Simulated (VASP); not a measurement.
A run of VASP 6.6.1 is set up as follows.

The input INCAR:

```
  PREC = Accurate
  ENCUT = 600
  EDIFF = 1E-6
  ISMEAR = 0
  SIGMA = 0.01
  LREAL = F
  LASPH = T
  NELM = 120
  ALGO = Normal
  ISIF = 2
  LWAVE = F
  LCHARG = T
  GGA = PS
  LELF = T
  LVHAR = T
  NBANDS = 15
  GGA_COMPAT = F
```

File KPOINTS:

```
regular mesh
0
Gamma
  6 6 4
```

Contents of POSCAR:

```
MgI2
1.0
    4.0474342244      0.0000000000      0.0000000000
   -2.0237171122      3.5051808584      0.0000000000
    0.0000000000      0.0000000000      7.1036564660
Mg I
1 2
Direct
    0.0000000000      0.0000000000      0.0000000000
    0.3333333333      0.6666666667      0.2391069543
    0.6666666667      0.3333333333      0.7608930457
```

Potentials or basis: VASP PAW PBE potentials, release 64 (Mg, I).

The run is started by

```sh
$ cat potpaw_PBE.64/Mg/POTCAR potpaw_PBE.64/I/POTCAR > POTCAR
$ mpirun -np 1 vasp_std > vasp.out
```

Problem. What does it give for the largest force?

Solution. 0.004 eV/Å.

Problem. Predict the pressure.

Solution. 0.8 GPa.

Forces on the atoms (eV/Å):
```
Mg   0.000  0.000  0.000
I    0.000  0.000 -0.004
I    0.000  0.000  0.004
```

Caveat: the cell differs from its parent crystal (in-plane strain -0.02, then relaxed in part); the PAW data sets were made with another functional, which shifts forces and pressure a little; this functional lacks dispersion, which binds layers or chains, so the pressure and a relaxed spacing across them are unreliable.

Time and hardware: the PBEsol single point behind this (3 atoms in its input) took 43 s of wall time on one MPI rank of Intel Xeon 8481C. The host was shared, so the time is rough.
